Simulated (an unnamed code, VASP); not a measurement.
# InP: VASP beside the unnamed code

POSCAR

```
InP
1.0
    0.0000000000      2.9879753761      2.9879753761
    2.9879753761      0.0000000000      2.9879753761
    2.9879753761      2.9879753761      0.0000000000
In P
1 1
Direct
    0.0000000000      0.0000000000      0.0000000000
    0.7500000000      0.7500000000      0.7500000000
```

INCAR.step1

```
SYSTEM = InP
PREC = Accurate ; ENCUT = 520
ISMEAR = -1 ; SIGMA = 0.05
LREAL = .False. ; LASPH = .True.
NELM = 60 ; NBANDS = 16
GGA = PE ; ALGO = Normal
EDIFF = 1E-4 ; LWAVE = .True.
LCHARG = .False.
```

INCAR.step2

```
SYSTEM = InP
PREC = Accurate ; ENCUT = 520
EDIFF = 1E-6 ; ISMEAR = -1
SIGMA = 0.05 ; LREAL = .False.
LASPH = .True. ; NELM = 60
ALGO = Normal ; ISIF = 2
LWAVE = .False. ; LCHARG = .False.
METAGGA = R2SCAN ; LMIXTAU = .True.
IVDW = 13 ; VDW_S6 = 1.0
VDW_S8 = 0.6018749 ; VDW_A1 = 0.51559235
VDW_A2 = 5.77342911 ; NBANDS = 16
ISTART = 1
```

File KPOINTS:

```
regular mesh
0
Gamma
  8 8 8
  0 0 0
```

The input input.yaml:

```yaml
crystal:
  lattice:
    - [0.0, 2.9879753761, 2.9879753761]
    - [2.9879753761, 0.0, 2.9879753761]
    - [2.9879753761, 2.9879753761, 0.0]
  atoms:
    - { symbol: In, position: [0.0, 0.0, 0.0] }
    - { symbol: P, position: [0.75, 0.75, 0.75] }
hamiltonian:
  xc: r2scan
  pseudopotentials: { kind: paw }
  dispersion: d4
kpoints:
  mp_grid: { grid: [8, 8, 8] }
scf:
  occupations: { method: fermi_dirac, width: 0.05 }
output:
  forces: true
  stress: true
  eigenvalues: true
```

Alike in both runs: task single point; functional r2SCAN; dispersion D4; k mesh 8 × 8 × 8; occupations fermi-dirac, width 0.05 eV; no spin polarisation.

|  | VASP | unnamed code |
| --- | --- | --- |
| version | VASP 6.6.1 | unnamed code |
| potentials or method | VASP PAW PBE potentials, release 64 (In_d, P) | unnamed-code PAW |
| plane-wave cutoff (eV) | 520 | 500 |
| valence electrons in the cell | 18 | 18 |

The unnamed code gave:

```
gap on the k mesh at the Fermi level (eV) : 0.82
least direct gap on the mesh (eV)         : 0.82
pressure (GPa)                            : -2.8
```

**Question.** What did VASP give for the same quantities?

**Answer.** gap on the k mesh at the Fermi level (eV): 0.83; least direct gap on the mesh (eV): 0.83; pressure (GPa): -2.9.

VASP's potentials were made for PBE, not for r2SCAN.

Run times:

|  | VASP | unnamed code |
| --- | --- | --- |
| wall time | not given | 3 s |
| run on | 1 core | 2 threads |
| processor | Intel Xeon 6975P-C (Granite Rapids) | Arm Neoverse V2 |
| launch command | `mpirun -np 1 vasp_std > vasp.out` | `dft run input.yaml --threads 2 --pin off --max-ram 5120MiB --backend cpu --events-out ev --progress --plain --runs-dir out` |

Each time is that of a single run on a shared host, so it is rough. A run may also have computed things that aren't shown. The unnamed code was a development build.
